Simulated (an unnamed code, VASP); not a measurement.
# BaTiO3: VASP beside the unnamed code

Contents of POSCAR:

```
BaTiO3
1.0
    3.9306949470      0.0000000000      0.0000000000
    0.0000000000      2.7966223102      2.9421667925
    0.0000000000     -2.7966223102      2.9421667925
Ba Ti O
1 1 3
Direct
    0.0000000000      0.0044061013      0.0044061013
    0.5000000000      0.5135753574      0.5135753574
    0.0000000000      0.4947134011      0.4947134011
    0.5000000000      0.4954342955      0.9880908446
    0.5000000000      0.9880908446      0.4954342955
```

The input INCAR.step1:

```
  PREC = Accurate
  ENCUT = 520
  ISMEAR = 0
  SIGMA = 0.05
  LREAL = F
  LASPH = T
  NELM = 150
  LMAXMIX = 4
  LDAU = T
  LDAUTYPE = 2
  LDAUL = -1 2 -1
  LDAUU = 0 4 0
  LDAUJ = 0 0 0
  NBANDS = 28
  GGA = PE
  ALGO = Normal
  EDIFF = 1E-4
  LWAVE = T
  LCHARG = F
```

INCAR.step2

```
  PREC = Accurate
  ENCUT = 520
  EDIFF = 1E-6
  ISMEAR = 0
  SIGMA = 0.05
  LREAL = F
  LASPH = T
  NELM = 150
  ALGO = Normal
  ISIF = 2
  LWAVE = F
  LCHARG = F
  LMAXMIX = 4
  LDAU = T
  LDAUTYPE = 2
  LDAUL = -1 2 -1
  LDAUU = 0 4 0
  LDAUJ = 0 0 0
  LDAUPRINT = 1
  METAGGA = R2SCAN
  LMIXTAU = T
  NBANDS = 28
  ISTART = 1
```

The input KPOINTS:

```
Automatic mesh
0
Gamma
  6 6 6
```

Input for the unnamed code:

```yaml
crystal:
  lattice:
    - [3.930694947, 0.0, 0.0]
    - [0.0, 2.7966223102, 2.9421667925]
    - [0.0, -2.7966223102, 2.9421667925]
  atoms:
    - { symbol: Ba, position: [0.0, 0.0044061013, 0.0044061013] }
    - { symbol: Ti, position: [0.5, 0.5135753574, 0.5135753574] }
    - { symbol: O, position: [0.0, 0.4947134011, 0.4947134011] }
    - { symbol: O, position: [0.5, 0.4954342955, 0.9880908446] }
    - { symbol: O, position: [0.5, 0.9880908446, 0.4954342955] }
basis:
  ecutwfc: 500
kpoints:
  mp_grid: { grid: [6, 6, 6] }
hamiltonian:
  xc: r2scan
  hubbard: { sites: [{ species: Ti, l: d, u_eff: 4.0 }] }
scf:
  occupations: { method: gaussian, width: 0.05 }
output:
  forces: true
  stress: true
  eigenvalues: true
```

Alike in both runs: task single point; functional r2SCAN; k mesh 6 × 6 × 6; occupations gaussian, width 0.05 eV; no spin polarisation; Hubbard terms Ti d U = 4.0 eV.

```csv
,VASP,unnamed code
version,VASP 6.6.1,unnamed code
potentials or method,"VASP PAW PBE potentials, release 64 (Ba_sv, Ti_sv, O)","scalar-relativistic, plane waves, PAW"
plane-wave cutoff (eV),520,500
valence electrons in the cell,40,40
```

VASP gave:

- gap on the k mesh at the Fermi level (eV): 2.69
- least direct gap on the mesh (eV): 2.93
- pressure (GPa): 4.2
- traceless stress, the component that is largest in VASP (GPa): -8.05
- rms of the force components (eV/Å): 0.125

**Question.** Which values does the unnamed code return?

**Answer.** gap on the k mesh at the Fermi level (eV): 2.69; least direct gap on the mesh (eV): 2.91; pressure (GPa): 0.4; traceless stress, the component that is largest in VASP (GPa): -7.67; rms of the force components (eV/Å): 0.075.

VASP's potentials were made for PBE, not for r2SCAN. The programs project onto different local orbitals, so the same U acts differently, and such runs can settle in different states. Atom by atom the forces differ by 0.186 eV/Å (rms over components).

Neither program's run includes spin-orbit coupling.

Time and hardware:

- unnamed code: 54 s of wall time on 1 thread of an Intel Xeon at 2.5 GHz (Skylake/Cascade Lake), started by `dft run input.yaml --threads 1 --pin off --max-ram 2560MiB --backend cpu --events-out ev --progress --plain --runs-dir out`.

Each time is that of a single run on a host shared with other jobs, which can slow it. A time includes anything else that the run computed. The unnamed code was a development build.
